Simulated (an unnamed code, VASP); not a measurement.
# Two plane-wave programs on SiGe2N4

```
Si Ge N
1.0
     7.90012    0.00000    0.00268
     0.00000    3.01974    0.00000
    -3.94774    0.00000    6.83521
Si Ge N
2 4 8
Direct
  0.59033 0.50000 0.82476
  0.23671 0.50000 0.41077
  0.82983 0.00000 0.22977
  0.76493 0.00000 0.59741
  0.17461 0.50000 0.76208
  0.40185 0.00000 0.17530
  0.34045 0.50000 0.66325
  0.66689 0.00000 0.33339
  0.70012 0.50000 0.68209
  0.65839 0.00000 0.95982
  0.02804 0.00000 0.68977
  0.98257 0.50000 0.30021
  0.30158 0.00000 0.34292
  0.32370 0.50000 0.02844
```

Alike in both runs: task single point; functional PBE0; k mesh 2 × 6 × 2; no spin polarisation.

|  | VASP | unnamed code |
| --- | --- | --- |
| version | VASP 6.6.1 | unnamed code |
| potentials or method | VASP PAW PBE potentials, release 64 (Si, Ge_d, N) | plane waves, PAW |
| plane-wave cutoff (eV) | 520 | 420 |
| occupations | gaussian, width 0.01 eV | fixed |
| valence electrons in the cell | 104 | 104 |

|  | VASP | unnamed code | unnamed code less VASP |
| --- | --- | --- | --- |
| gap on the k mesh at the Fermi level (eV) | 5.25 | 5.21 | -0.043 |
| pressure (GPa) | -1.5 | -0.8 | +0.68 |
| rms of the force components (eV/Å) | 0.030 | 0.023 | -0.0074 |

The unnamed code's warnings: stress exchange threshold loose, stress scf threshold loose.

The k mesh is coarse, so the values compare programs but aren't converged.

Cost of the runs:

- unnamed code: 71 s of wall time on 1 NVIDIA H100 GPU, with 2 threads of an AMD EPYC 7R13 (Zen 3).

Each run was timed once on a host shared with other jobs, which can slow it. A run may also have computed things that aren't shown. The unnamed code was a development build. These times show the scale of the cost.
